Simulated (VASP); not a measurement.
Al2O3, 90 atoms in the cell. Symmetry: R-3c, No. 167, trigonal system. Conventional cell: a = 4.808 Å, b = 4.808 Å, c = 13.123 Å, α = 90.00°, β = 90.00°, γ = 120.00°. Al (site symmetry 3) has 6 O at 1.87 to 1.99 Å within 2.5 Å. Within 2.9 Å of O (site symmetry 2) lie 4 Al at 1.87 to 1.99 Å and 12 O at 2.55 to 2.90 Å. O (site symmetry 2) has 4 Al at 1.87 to 1.99 Å and 12 O at 2.55 to 2.90 Å within 2.9 Å. 

```yaml
Program: VASP 6.6.1
Task: single point
Functional: PBE
Potentials_or_basis: VASP PAW PBE potentials, release 64 (Al, O)
Cutoff: 600 eV
k_mesh: 1 × 1 × 2
Occupations: gaussian, width 0.01 eV
Spin: no spin polarisation
Dipole_correction: no
Further_INCAR_settings: LREAL = Auto; ALGO = Normal; EDIFF = 1e-06; NBANDS = 267
```

Potentials or basis: VASP PAW PBE potentials, release 64 (Al, O).

Command:

```console
$ cat potpaw_PBE.64/Al/POTCAR potpaw_PBE.64/O/POTCAR > POTCAR
$ mpirun -np 1 vasp_std > vasp.out
```

Hardware: 1 thread of Intel Xeon 8259CL, with other jobs on the host.

Task: Estimate the wall time of this run.

Result: Wall time 50 min on 1 thread of Intel Xeon 8259CL (shared host), peak memory 1.2 GiB. Counts: scf iterations 14, k points 2.
